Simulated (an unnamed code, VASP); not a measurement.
## ZnClF in VASP and in the unnamed code

```
Zn F Cl
1.0
     3.35272    0.00000    0.00000
    -1.67636    2.90354    0.00000
     0.00000    0.00000   28.34942
Zn F Cl
1 1 1
Cartesian
  0.0000 0.0000 9.1720
  0.0000 1.9357 10.0693
  1.6764 0.9678 7.7586
```

Alike in both runs: task single point; functional r2SCAN; k mesh 12 × 12 × 1; no spin polarisation.

|  | VASP | unnamed code |
| --- | --- | --- |
| version | VASP 6.6.1 | unnamed code |
| potentials or method | VASP PAW PBE potentials, release 64 (Zn, F, Cl) | plane waves, PAW |
| plane-wave cutoff (eV) | 520 | 500 |
| occupations | gaussian, width 0.01 eV | fixed |
| valence electrons in the cell | 26 | 26 |

|  | VASP | unnamed code | unnamed code less VASP |
| --- | --- | --- | --- |
| gap on the k mesh at the Fermi level (eV) | 4.12 | 4.13 | +0.012 |
| rms of the force components (eV/Å) | 0.015 | 0.002 | -0.0132 |

VASP's potentials were made for PBE, not for r2SCAN. Atom by atom the forces differ by 0.013 eV/Å (rms over components).

Run times:

|  | VASP | unnamed code |
| --- | --- | --- |
| wall time | not given | 14 s |
| run on | 1 core | 2 threads |
| processor | Intel Xeon 6975P-C | Arm Neoverse V2 |
| launch command | `mpirun -np 1 vasp_std > vasp.out` | `dft run input.yaml --threads 2 --pin off --max-ram 2764MiB --backend cpu --events-out ev --progress --plain --runs-dir out` |

Each time is that of a single run on a host shared with other jobs, which can slow it. A time includes anything else that the run computed. The unnamed code was a development build. These times show the scale of the cost.
